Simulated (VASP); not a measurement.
# BeZn9Cd2S12 (P1) in VASP: further runs

The runs below take BeZn9Cd2S12 through single point, with PBE.

Program: VASP 6.6.1. These are calculated values, not measurements. Logs are shortened: lines on timing, memory, paths and dates and some standing lists are left out, and cuts for length are marked.

**1. The cell of the first run**

The typed cell holds 24 atoms: a = 7.734 Å, b = 7.735 Å, c = 9.479 Å, α = 89.92°, β = 90.08°, γ = 119.96°.

**2. Single point, PBE**

File INCAR:

```
PREC = Accurate
ENCUT = 520
EDIFF = 1E-6
ISMEAR = 0
SIGMA = 0.1
LREAL = Auto
LASPH = True
NELM = 60
ALGO = Normal
ISIF = 2
LWAVE = False
LCHARG = False
GGA = PE
NBANDS = 121
ISYM = 0
```

File KPOINTS:

```
Automatic mesh
0
Gamma
  2 2 2
  0.5 0.5 0.5
```

File POSCAR:

```
BeZn9Cd2S12
1.0
   -5.4665722987     -5.4706102320      0.0053319726
   -0.0058660876      5.4711443469      5.4672815194
   -5.4697154163      5.4790853222     -5.4693564070
Be S Zn Cd
1 12 9 2
Direct
    0.1671798567      0.3338655998      0.3308608901
    0.3322718723      0.1686563032      0.9176350574
    0.8381262194      0.1663514575      0.9086655365
    0.6675083710      0.3362713954      0.6005993411
    0.1674324285      0.3335259190      0.5611342399
    0.4707077269      0.4972635038      0.2533277100
    0.0209767967      0.4798529561      0.2452522377
    0.3347797583      0.6628276162      0.9086925206
    0.8338569217      0.6670045367      0.9314396605
    0.6687598025      0.8321277462      0.5825498356
    0.1647085060      0.8334237724      0.6006406118
    0.5091476189      0.9913654315      0.2326994682
    1.0036843751      0.0303287584      0.2533615289
    0.5025403648     -0.0015356855     -0.0142424313
    1.0019238699      1.0059126796      1.0047053403
    0.8401393159      0.1674185488      0.6602885979
    0.3293588940      0.1715649285      0.6684962281
    0.4949925875      0.4988042343      1.0046797635
    0.0055771669      0.4956504116     -0.0029402149
    0.8320629143      0.6690192626      0.6810080776
    0.3333547490      0.6606739755      0.6604627988
    0.6674946711      0.8335647617      0.3328778131
    0.6679621581      0.3364971987      0.3342202423
    0.1640313999      0.8326524475      0.3342760276
```

Potentials or basis: VASP PAW PBE potentials, release 64 (Be, S, Zn, Cd).

The run is started by

```console
cat potpaw_PBE.64/Be/POTCAR potpaw_PBE.64/S/POTCAR potpaw_PBE.64/Zn/POTCAR potpaw_PBE.64/Cd/POTCAR > POTCAR
mpirun -np 1 vasp_std > vasp.out
```

OUTCAR:

```text
PREC = Accurate
   ENCUT = 520
   EDIFF = 1E-6
   ISMEAR = 0
   LREAL = Auto
   LASPH = True
   NELM = 60
   ISIF = 2
   GGA = PE
   ISYM = 0

 ion  position               nearest neighbor table
   1  0.167  0.334  0.331-   7 2.12   6 2.16  13 2.17   5 2.18
   2  0.332  0.169  0.918-  17 2.36  18 2.36  15 2.36  14 2.37
   3  0.838  0.166  0.909-  15 2.35  16 2.35  19 2.36  14 2.36
   4  0.668  0.336  0.601-  16 2.35  17 2.36  20 2.36  23 2.53
   5  0.167  0.334  0.561-   1 2.18  16 2.39  21 2.39  17 2.39
   6  0.471  0.497  0.253-   1 2.16  18 2.36  22 2.39  23 2.52
[... 16 lines left out ...]
  23  0.668  0.336  0.334-  12 2.51   6 2.52   7 2.52   4 2.53
  24  0.164  0.833  0.334-  12 2.51  13 2.52   7 2.52  11 2.52

IMPORTANT INFORMATION: All symmetrisations will be switched off!
NOSYMM: (Re-)initialisation of all symmetry stuff for point group C_1.

----------------------------------------------------------------------------------------

                                     Primitive cell

  volume of cell :     491.2654

  direct lattice vectors                    reciprocal lattice vectors
    -5.466572299 -5.470610232  0.005331973    -0.121887973 -0.060937651  0.060849926
    -0.005866088  5.471144347  5.467281519    -0.060845939  0.060919817  0.121878114
    -5.469715416  5.479085322 -5.469356407    -0.060941682  0.060837299 -0.060945670

  length of vectors
     7.733758300  7.734637812  9.479030658     0.149240707  0.149223748  0.105496162

  position of ions in fractional coordinates (direct lattice)
     0.167179857  0.333865600  0.330860890
     0.332271872  0.168656303  0.917635057
     0.838126219  0.166351457  0.908665537
     0.667508371  0.336271395  0.600599341
     0.167432428  0.333525919  0.561134240
     0.470707727  0.497263504  0.253327710
[... 16 lines left out ...]
     0.667962158  0.336497199  0.334220242
     0.164031400  0.832652448  0.334276028

  ion indices of the primitive-cell ions
   primitive index   ion index
                 1           1
                 2           2
                 3           3
                 4           4
                 5           5
                 6           6
[... 16 lines left out ...]
                23          23
                24          24

----------------------------------------------------------------------------------------

 KPOINTS: Automatic mesh

Automatic generation of k-mesh.
 Grid dimensions read from file:
 generate k-points for:    2    2    2

 Generating k-lattice:

  Cartesian coordinates                     Fractional coordinates (reciprocal lattice)
    -0.060943986 -0.030468825  0.030424963     0.500000000  0.000000000  0.000000000
    -0.030422969  0.030459908  0.060939057    -0.000000000  0.500000000  0.000000000
    -0.030470841  0.030418650 -0.030472835     0.000000000  0.000000000  0.500000000

  Length of vectors
     0.074620354  0.074611874  0.052748081

  Shift w.r.t. Gamma in fractional coordinates (k-lattice)
     0.500000000  0.500000000  0.500000000

 Subroutine IBZKPT returns following result:
 ===========================================

 Found      4 irreducible k-points:

 Following reciprocal coordinates:
            Coordinates               Weight
  0.250000  0.250000  0.250000      2.000000
 -0.250000  0.250000  0.250000      2.000000
  0.250000 -0.250000  0.250000      2.000000
 -0.250000 -0.250000  0.250000      2.000000
   k-points           NKPTS =      4   k-points in BZ     NKDIM =      4   number of bands    NBANDS=    121
   number of dos      NEDOS =    301   number of ions     NIONS =     24
   total plane-waves  NPLWV = 252000
   dimension x,y,z NGX =    60 NGY =   60 NGZ =   70
   dimension x,y,z NGXF=   120 NGYF=  120 NGZF=  140
   ions per type =               1  12   9   2
   NGX,Y,Z   is equivalent  to a cutoff of  12.90, 12.90, 12.28 a.u.
   NGXF,Y,Z  is equivalent  to a cutoff of  25.80, 25.79, 24.55 a.u.
 SYSTEM =  unknown system
   PREC   = accura    normal or accurate (medium, high low for compatibility)
   ISTART =      0    job   : 0-new  1-cont  2-samecut
   ICHARG =      2    charge: 1-file 2-atom 10-const
   ISPIN  =      1    spin polarized calculation?
   LNONCOLLINEAR =      F non collinear calculations
   LSORBIT =      F    spin-orbit coupling
   LASPH  =      T    aspherical Exc in radial PAW
   ENCUT  =  520.0 eV  38.22 Ry    6.18 a.u.  14.38 14.38 17.62*2*pi/ulx,y,z
   NELM   =     60;   NELMIN=  2; NELMDL= -5     # of ELM steps
   EDIFF  = 0.1E-05   stopping-criterion for ELM
   LREAL  =      T    real-space projection
   EDIFFG = 0.1E-04   stopping-criterion for IOM
   NSW    =      0    number of steps for IOM
   IBRION =     -1    ionic relax: 0-MD 1-quasi-New 2-CG
   NFREE  =      0    steps in history (QN), initial steepest desc. (CG)
   ISIF   =      2    stress and relaxation
   ISYM   =      0    0-nonsym 1-usesym 2-fastsym
   POTIM  = 0.5000    time-step for ionic-motion
   TEBEG  =    0.0;   TEEND  =   0.0 temperature during run
   PSTRESS=    0.0 pullay stress
   NELECT =     206.0000    total number of electrons
   NUPDOWN=      -1.0000    fix difference up-down
   EMIN   =  10.00;   EMAX   =-10.00  energy-range for DOS
   EFERMI =   0.00;   METHOD = LEGACY
   ISMEAR =     0;   SIGMA  =   0.10  broadening in eV -4-tet -1-fermi 0-gaus
   EFERMI_NEDOS =   21; number of points for ismear=-14 and -15
   IALGO  =     38    algorithm
   IMIX   =      4    mixing-type and parameters
     AMIX     =   0.40;   BMIX     =  1.00
     AMIX_MAG =   1.60;   BMIX_MAG =  1.00
  volume/ion in A,a.u.               =      20.47       138.13
  Fermi-wavevector in a.u.,A,eV,Ry     =   1.225345  2.315567 20.428757  1.501471
  Thomas-Fermi vector in A             =   2.360387
   LORBIT       =      0    0 simple, 1 ext, 2 COOP (PROOUT), +10 PAW based schemes
   GGA     = PE    functional components
   LHFCALC =     F    Hartree Fock is set to
   AEXX    =    0.0000 exact exchange contribution
   IVDW    =     0    specifies the selected vdW correction
   LEPSILON=     F    determine dielectric tensor
   LRPA    =     F    only Hartree local field effects (RPA)
 non-spin polarized calculation
 Gauss-broadening in eV      SIGMA  =   0.10
  energy-cutoff  :      520.00
  volume of cell :      491.27
 maximum number of plane-waves:     13241
 NGX is ok and might be reduce to    60
   NGX = 29   NGY = 29   NGZ = 35

 number of electron     205.9999980 magnetization

 Free energy of the ion-electron system (eV)
  ---------------------------------------------------
  ext. energy  EPLUGINS =         0.00000000
  ---------------------------------------------------
  free energy    TOTEN  =       -83.56849295 eV

  energy without entropy =      -83.56849295  energy(sigma->0) =      -83.56849295

 E-fermi :   2.3411     XC(G=0):  -9.4780

 val. band max:        1.8479896237   @ k =   0.2500  -0.2500   0.2500
 cond. band min:       4.8396388564   @ k =   0.2500  -0.2500   0.2500
 fundamental gap:      2.9916492328
 Fermi energy:         2.3410846381

 k-point     1 :       0.2500    0.2500    0.2500
  band No.  band energies     occupation
      1     -10.6870      2.00000
      2     -10.4773      2.00000
      3     -10.3764      2.00000
      4     -10.3503      2.00000
      5     -10.2141      2.00000
      6     -10.0983      2.00000
[... 107 lines left out ...]
    114       6.8841      0.00000
    115       7.0991      0.00000

 k-point     2 :      -0.2500    0.2500    0.2500
  band No.  band energies     occupation
      1     -10.8618      2.00000
      2     -10.5456      2.00000
      3     -10.2967      2.00000
      4     -10.1740      2.00000
      5     -10.1205      2.00000
      6     -10.0958      2.00000
[... 107 lines left out ...]
    114       6.4255      0.00000
    115       6.5494      0.00000

 k-point     3 :       0.2500   -0.2500    0.2500
  band No.  band energies     occupation
      1     -10.8606      2.00000
      2     -10.5510      2.00000
      3     -10.2622      2.00000
      4     -10.1956      2.00000
      5     -10.1485      2.00000
      6     -10.1322      2.00000
[... 107 lines left out ...]
    114       6.4865      0.00000
    115       6.7079      0.00000

 k-point     4 :      -0.2500   -0.2500    0.2500
  band No.  band energies     occupation
      1     -10.6870      2.00000
      2     -10.4777      2.00000
      3     -10.3758      2.00000
      4     -10.3503      2.00000
      5     -10.2144      2.00000
      6     -10.0987      2.00000
[... 107 lines left out ...]
    114       6.8858      0.00000
    115       7.0981      0.00000
 [bands above 115 left out]

------------------------ aborting loop because EDIFF is reached ----------------------------------------

  FORCE on cell =-STRESS in cart. coord.  units (eV):
  Direction    XX          YY          ZZ          XY          YZ          ZX
  --------------------------------------------------------------------------------------
  -------------------------------------------------------------------------------------
  Total        0.6321784      0.6041093      0.6254698      0.0663067      0.0399681      0.1301328
  in kB        2.0617409      1.9701983      2.0398619      0.2162479      0.1303492      0.4244057
  external PRESSURE =       2.0239337 kB  Pullay stress =       0.0000000 kB

 VOLUME and BASIS-vectors are now :
 -----------------------------------------------------------------------------
  energy-cutoff  :      520.00
  volume of cell :      491.27
      direct lattice vectors                 reciprocal lattice vectors
    -5.466572299 -5.470610232  0.005331973    -0.121887973 -0.060937651  0.060849926
    -0.005866088  5.471144347  5.467281519    -0.060845939  0.060919817  0.121878114
    -5.469715416  5.479085322 -5.469356407    -0.060941682  0.060837299 -0.060945670

 POSITION                                       TOTAL-FORCE (eV/Angst)
 -----------------------------------------------------------------------------------
     -2.72557      2.72487      0.01663        -0.006074     -0.000310     -0.005765
     -6.83658      4.13281     -4.09501        -0.001692      0.000440     -0.007097
     -9.55280      1.30373     -4.05586         0.003725     -0.003583      0.003941
     -6.93606      1.47885     -1.44284        -0.014595      0.013503     -0.022735
     -3.98648      3.98331     -1.24467        -0.007043     -0.003616     -0.007989
     -3.96171      1.53355      1.33565         0.013336      0.024288      0.013576
[... 16 lines left out ...]
     -5.48153      0.01809      0.01532         0.004009     -0.007387     -0.003228
     -2.72997      5.48974      2.72495        -0.002783     -0.005391      0.005035
 -----------------------------------------------------------------------------------
    total drift:                               -0.002238     -0.002667     -0.000990

  FREE ENERGIE OF THE ION-ELECTRON SYSTEM (eV)
  ---------------------------------------------------
  free  energy   TOTEN  =       -83.5684929547 eV

  energy  without entropy=      -83.5684929547  energy(sigma->0) =      -83.56849295
```

It took 7.3 min on 1 thread of Intel Xeon Platinum 8259CL at 2.50GHz (Skylake/Cascade Lake), shared host; peak memory 0.63 GiB.

What came out:

* Free energy: -83.5685 eV
* Pressure: 0.2 GPa
* Largest force: 0.031 eV/Å
* Band gap on the k mesh: 2.99 eV

Forces on the atoms (eV/Å):
```
Be  -0.006  0.000 -0.006
S   -0.002  0.000 -0.007
S    0.004 -0.004  0.004
S   -0.015  0.014 -0.023
S   -0.007 -0.004 -0.008
S    0.013  0.024  0.014
S    0.004 -0.024  0.000
S    0.003  0.003  0.004
S   -0.004 -0.006  0.003
S    0.004 -0.007  0.002
S   -0.024  0.013 -0.011
S   -0.001 -0.025  0.005
S    0.012  0.021  0.013
Zn   0.001 -0.001  0.001
Zn  -0.005  0.003 -0.007
Zn  -0.007 -0.002  0.018
Zn   0.015 -0.001  0.016
Zn  -0.009  0.006 -0.005
Zn   0.003  0.008 -0.003
Zn  -0.004  0.000 -0.010
Zn   0.019 -0.009 -0.001
Zn   0.003  0.003 -0.002
Cd   0.004 -0.007 -0.003
Cd  -0.003 -0.005  0.005
```

Caveat: a shifted mesh leaves out Γ, where band edges can lie. A k mesh can miss the band edges.

**3. Single point, PBE**

This run uses another cell than the first one, of 20.52 Å³/atom.

File INCAR:

```
PREC = Accurate
ENCUT = 520
EDIFF = 1E-6
ISMEAR = 0
SIGMA = 0.1
LREAL = Auto
LASPH = T
NELM = 100
ALGO = Normal
ISIF = 2
LWAVE = F
LCHARG = F
GGA = PE
ISYM = 0
NBANDS = 121
```

KPOINTS is that of step 2.

File POSCAR:

```
BeZn9Cd2S12
1.0
   -5.4654797593     -5.4289716795      0.0130205587
   -0.0168636518      5.4328147726      5.4921595103
   -5.4923490090      5.4688614878     -5.5113425736
Be S Zn Cd
1 12 9 2
Direct
    1.0026370522      0.5051875142      0.9934558258
    0.3325140823      0.1652047264      0.9191057920
    0.8430670646      0.1866122278      0.9284665941
    0.6671638207      0.3321231095      0.5976439845
    0.1647216940      0.3323163643      0.5976692013
    0.5090705665      0.5192326741      0.2377803784
    1.0086582207      0.5180462684      0.2158389589
    0.3136374828      0.6592654055      0.9187719005
    0.8453971604      0.6587986425      0.9187025184
    0.6669593816      0.8340107455      0.5907678629
    0.1655379764      0.8311996946      0.5782180574
    0.4936174140     -0.0172698724      0.2467596956
    0.9899347921      0.9828193747      0.2466206642
    0.4992638165     -0.0025241771     -0.0002051974
   -0.0018358027     -0.0026107455     -0.0004290233
    0.8331921397      0.1663770699      0.6804740771
    0.3305837589      0.1612296115      0.6706519379
    0.5019121781      0.5040121959     -0.0081365948
    0.8372412924      0.6676512617      0.6713783675
    0.3305306500      0.6679380012      0.6714873536
    0.6673348855      0.8333115262      0.3405404894
    0.1655106878      0.8297156176      0.3278444348
    0.6722313037      0.3349485699      0.3320689068
    0.1624157243      0.3349423514      0.3322246955
```

Potentials or basis: VASP PAW PBE potentials, release 64 (Be, S, Zn, Cd).

The run is started by

```console
cat potpaw_PBE.64/Be/POTCAR potpaw_PBE.64/S/POTCAR potpaw_PBE.64/Zn/POTCAR potpaw_PBE.64/Cd/POTCAR > POTCAR
mpirun -np 1 vasp_std > vasp.out
```

OUTCAR:

```text
PREC = Accurate
   ENCUT = 520
   EDIFF = 1E-6
   ISMEAR = 0
   LREAL = Auto
   LASPH = T
   NELM = 100
   ISIF = 2
   GGA = PE
   ISYM = 0

 ion  position               nearest neighbor table
   1  0.003  0.505  0.993-   7 2.12   9 2.19   8 2.20   3 2.23
   2  0.333  0.165  0.919-  14 2.36  17 2.36  15 2.37  18 2.38
   3  0.843  0.187  0.928-   1 2.23  16 2.36  15 2.40  14 2.41
   4  0.667  0.332  0.598-  16 2.35  19 2.36  17 2.36  23 2.53
[... 676 lines left out ...]
  Total        0.6102542      0.6093368      0.6560160     -0.0026083      0.0012731      0.0602400
  in kB        1.9853932      1.9824087      2.1342741     -0.0084859      0.0041420      0.1959841
  external PRESSURE =       2.0340253 kB  Pullay stress =       0.0000000 kB

 VOLUME and BASIS-vectors are now :
 -----------------------------------------------------------------------------
  energy-cutoff  :      520.00
  volume of cell :      492.46
      direct lattice vectors                 reciprocal lattice vectors
    -5.465479759 -5.428971680  0.013020559    -0.121791472 -0.061441596  0.060403738
    -0.016863652  5.432814773  5.492159510    -0.060612941  0.061311326  0.121242795
    -5.492349009  5.468861488 -5.511342574    -0.060689701  0.060952767 -0.060480498

 POSITION                                       TOTAL-FORCE (eV/Angst)
 -----------------------------------------------------------------------------------
     -5.47934      8.16335     -2.70067        -0.002808     -0.002893     -0.010094
     -6.86818      4.11878     -4.15385        -0.001102      0.001317      0.003941
     -9.71038      1.51450     -4.08122        -0.000824      0.002159     -0.009377
     -6.93444      1.45078     -1.46106        -0.008115      0.012127     -0.011119
     -4.18849      4.17971     -1.46668        -0.011973      0.008596     -0.010252
     -4.09704      1.35755      1.54785        -0.000610     -0.002631      0.038655
[... 16 lines left out ...]
     -5.50355     -0.01377      0.01820        -0.012155      0.008342     -0.009892
     -2.71802      2.75482      0.01067        -0.005665      0.013889     -0.009126
 -----------------------------------------------------------------------------------
    total drift:                               -0.003413      0.003837      0.004185

  FREE ENERGIE OF THE ION-ELECTRON SYSTEM (eV)
  ---------------------------------------------------
  free  energy   TOTEN  =       -83.4014771242 eV

  energy  without entropy=      -83.4014771242  energy(sigma->0) =      -83.40147712
```

stdout:

```text
POSCAR found type information on POSCAR BeS ZnCd
 POSCAR found :  4 types and      24 ions
 scaLAPACK will be used
 LDA part: xc-table for (Slater+PW92), standard interpolation
 POSCAR, INCAR and KPOINTS ok, starting setup
 FFT: planning ... GRIDC
 FFT: planning ... GRID_SOFT
 FFT: planning ... GRID
 WAVECAR not read
 entering main loop
```

Wall time 5.1 min (1 thread of Intel Xeon 6975P-C (Granite Rapids), shared host); peak memory 0.63 GiB.

What came out:

- Free energy: -83.4015 eV
- Pressure: 0.2 GPa
- Largest force: 0.047 eV/Å
- Band gap on the k mesh: 2.99 eV

Forces on the atoms (eV/Å):
```
Be  -0.003 -0.003 -0.010
S   -0.001  0.001  0.004
S   -0.001  0.002 -0.009
S   -0.008  0.012 -0.011
S   -0.012  0.009 -0.010
S   -0.001 -0.003  0.039
S    0.013 -0.012  0.044
S   -0.009  0.002  0.004
S    0.002  0.010  0.001
S   -0.001  0.002 -0.004
S    0.004 -0.001  0.000
S    0.014 -0.017 -0.016
S    0.018 -0.012 -0.015
Zn  -0.002 -0.001  0.001
Zn   0.003  0.002 -0.001
Zn   0.000  0.000  0.001
Zn   0.001 -0.002 -0.004
Zn   0.000 -0.004  0.002
Zn   0.000  0.001  0.002
Zn   0.001 -0.003  0.004
Zn   0.001 -0.003  0.000
Zn   0.002 -0.002 -0.001
Cd  -0.012  0.008 -0.010
Cd  -0.006  0.014 -0.009
```

Caveat: a shifted mesh leaves out Γ, where band edges can lie. A k mesh can miss the band edges.
